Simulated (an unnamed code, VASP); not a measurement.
**ZrNbCN in VASP and in the unnamed code**

INCAR

```
PREC = Accurate ; ENCUT = 600
EDIFF = 1E-6 ; ISMEAR = 1
SIGMA = 0.1 ; LREAL = F
LASPH = T ; NELM = 120
ALGO = Normal ; ISIF = 2
LWAVE = F ; LCHARG = F
NBANDS = 25 ; GGA_COMPAT = F
```

The input KPOINTS:

```
regular mesh
0
Gamma
  8 8 8
```

Contents of POSCAR:

```
ZrNbCN
1.0
    1.6140110000      0.9318500000      5.3024090000
   -1.6140110000      0.9318500000      5.3024090000
    0.0000000000     -1.8636990000      5.3024090000
Zr Nb C N
1 1 1 1
Direct
    0.2523510000      0.2523510000      0.2523510000
    0.7467780000      0.7467780000      0.7467780000
    0.0032760000      0.0032760000      0.0032760000
    0.4975950000      0.4975950000      0.4975950000
```

Input for the unnamed code:

```yaml
crystal:
  lattice:
    - [1.614011, 0.93185, 5.302409]
    - [-1.614011, 0.93185, 5.302409]
    - [0.0, -1.863699, 5.302409]
  atoms:
    - { symbol: Zr, position: [0.252351, 0.252351, 0.252351] }
    - { symbol: Nb, position: [0.746778, 0.746778, 0.746778] }
    - { symbol: C, position: [0.003276, 0.003276, 0.003276] }
    - { symbol: "N", position: [0.497595, 0.497595, 0.497595] }
kpoints:
  mp_grid:
    grid: [8, 8, 8]
hamiltonian:
  xc: lda
  pseudopotentials:
    kind: all_electron
    lapw: {}
scf:
  occupations:
    method: cold
output:
  forces: true
  stress: true
  eigenvalues: true
```

Alike in both runs: task single point; functional LDA; k mesh 8 × 8 × 8; no spin polarisation.

|  | VASP | unnamed code |
| --- | --- | --- |
| version | VASP 6.6.1 | unnamed code |
| potentials or method | VASP PAW LDA potentials, release 64 (Zr_sv, Nb_sv, C, N), cutoff 600 eV | all-electron (LAPW or listed datasets) |
| occupations | methfessel-paxton of order 1, width 0.1 eV | cold |

|  | VASP | unnamed code | unnamed code less VASP |
| --- | --- | --- | --- |
| gap on the k mesh at the Fermi level (eV) | none | none | - |
| pressure (GPa) | -15.1 | -15.4 | -0.26 |
| traceless stress, the component that is largest in VASP (GPa) | 0.13 | 0.06 | -0.073 |
| rms of the force components (eV/Å) | 0.030 | 0.024 | -0.0052 |

LDA's correlation is that of Perdew and Zunger in VASP and of Perdew and Wang (1992) in the unnamed code. Atom by atom the forces differ by 0.008 eV/Å (rms over components). A gap of «none» marks a metal or a gap that the smearing closes. The unnamed code ran all-electron here, and VASP with PAW potentials.
